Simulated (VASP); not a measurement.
## CdS: dielectric tensor with PBE

CdS:

```
Cd S
1.0
     4.16456    0.00000    0.00000
    -2.08228    3.60661    0.00000
     0.00000    0.00000    6.76624
Cd S
2 2
Direct
  0.66667 0.33333 0.50005
  0.33333 0.66667 0.00005
  0.66667 0.33333 0.87695
  0.33333 0.66667 0.37695
```

* Program: VASP 6.6.1
* Task: dielectric tensor
* Functional: PBE
* Potentials or basis: VASP PAW PBE potentials, release 64 (Cd_sv_GW, S)
* Cutoff: 470 eV
* k mesh: 6 × 6 × 4
* Occupations: gaussian, width 0.01 eV
* Spin: no spin polarisation
* Dipole correction: no
* Further INCAR settings: ALGO = Normal; EDIFF = 1e-08

| Quantity | Value |
| --- | --- |
| Band gap on the k mesh | 1.17 eV |
| Electronic dielectric tensor (diagonal) | 6.80, 6.80, 6.70 |
| Born charges (mean of the diagonal) | Cd +2.24; S -2.24 e |

Levels at points of the mesh, in eV from the valence-band top:
```tsv
k point	band 23	band 24	band 25	band 26	band 27	band 28	band 29	band 30
(0.00, 0.00, 0.00)	-0.73	-0.04	0.00	0.00	1.17	2.76	6.49	6.49
(0.50, 0.00, 0.00)	-2.54	-1.80	-1.24	-0.73	3.68	3.88	5.13	6.34
(0.00, 0.00, 0.50)	-0.38	-0.38	-0.38	-0.38	2.81	2.81	6.16	6.16
(0.50, 0.00, 0.50)	-1.29	-1.29	-1.27	-1.27	3.48	3.48	5.37	5.37
```

Electronic dielectric tensor:
```
6.80 0.00 0.00
0.00 6.80 0.00
0.00 0.00 6.70
```

Born effective charge tensors (e):
atom 1, Cd
```
2.22 0.00 0.00
0.00 2.22 0.00
0.00 0.00 2.28
```
atom 2, Cd
```
2.22 0.00 0.00
0.00 2.22 0.00
0.00 0.00 2.28
```
atom 3, S
```
-2.22  0.00  0.00
 0.00 -2.22  0.00
 0.00  0.00 -2.28
```
atom 4, S
```
-2.22  0.00  0.00
 0.00 -2.22  0.00
 0.00  0.00 -2.28
```

Wall time 26 min on 1 thread of Intel(R) Xeon(R) Platinum 8259CL CPU @ 2.50GHz (Skylake/Cascade Lake), on a shared host, peak memory 0.45 GiB.
